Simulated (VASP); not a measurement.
Wanted: the native input for a VASP 6.6.1 run.

- Task: single point
- Functional: r2SCAN
- Potentials or basis: VASP PAW PBE potentials, release 64 (Zr_sv, O)
- Cutoff: 660 eV
- k mesh: 8 × 8 × 6
- Occupations: gaussian, width 0.01 eV
- Spin: no spin polarisation
- Dipole correction: no
- Further INCAR settings: ALGO = Normal; EDIFF = 1e-06; NBANDS = 33

ZrO2:

```
CELL_PARAMETERS angstrom
3.52901 0.00000 0.00000
0.00000 3.52901 0.00000
0.00000 0.00000 5.27943
ATOMIC_POSITIONS crystal
Zr 0.00000 0.00000 0.00000
Zr 0.50000 0.50000 0.50000
O 0.00000 0.50000 0.30108
O 0.00000 0.50000 0.80108
O 0.50000 0.00000 0.69892
O 0.50000 0.00000 0.19892
```

This cell differs from its parent crystal: epitaxial xy strain -2.0%.

These files were run (other wordings do the same):

POSCAR

```
ZrO2
1.0
    3.5290079683      0.0000000000      0.0000000000
    0.0000000000      3.5290079683      0.0000000000
    0.0000000000      0.0000000000      5.2794314126
Zr O
2 4
Direct
    0.0000000000      0.0000000000      0.0000000000
    0.5000000000      0.5000000000      0.5000000000
    0.0000000000      0.5000000000      0.3010759924
    0.0000000000      0.5000000000      0.8010759924
    0.5000000000      0.0000000000      0.6989240076
    0.5000000000      0.0000000000      0.1989240076
```

INCAR.step1

```
SYSTEM = ZrO2
ALGO = Normal
EDIFF = 1E-5
ENCUT = 660
GGA = PE
GGA_COMPAT = .False.
ISMEAR = 0
LASPH = .True.
LCHARG = .False.
LREAL = .False.
LWAVE = .True.
NBANDS = 33
NELM = 120
PREC = Accurate
SIGMA = 0.01
```

INCAR.step2

```
SYSTEM = ZrO2
ALGO = Normal
EDIFF = 1E-6
ENCUT = 660
GGA_COMPAT = .False.
ISIF = 2
ISMEAR = 0
ISTART = 1
LASPH = .True.
LCHARG = .False.
LMIXTAU = .True.
LREAL = .False.
LWAVE = .False.
METAGGA = R2SCAN
NBANDS = 33
NELM = 120
PREC = Accurate
SIGMA = 0.01
```

KPOINTS

```
k-points
0
Gamma
  8 8 6
  0 0 0
```

Potentials or basis: VASP PAW PBE potentials, release 64 (Zr_sv, O).

Launch:

```console
$ cat potpaw_PBE.64/Zr_sv/POTCAR potpaw_PBE.64/O/POTCAR > POTCAR
$ cp INCAR.step1 INCAR
$ mpirun -np 1 vasp_std > vasp.out
$ cp INCAR.step2 INCAR
$ mpirun -np 1 vasp_std > vasp.out
```

It gave:

```yaml
Pressure: 8.4 GPa
Largest_force: 0.030 eV/Å
Band_gap_on_the_k_mesh: 4.77 eV (least direct gap 4.84 eV)
```

Caveat: the cell differs from its parent crystal (epitaxial xy strain -2.0%); the stress differs along the axes, from 0 to 13 GPa; the PAW data sets were made with another functional, which shifts forces and pressure a little.

Run time: 12 min on 1 thread of Oxide Virtual Turin-like Processor, on a shared host, peak memory 0.28 GiB.
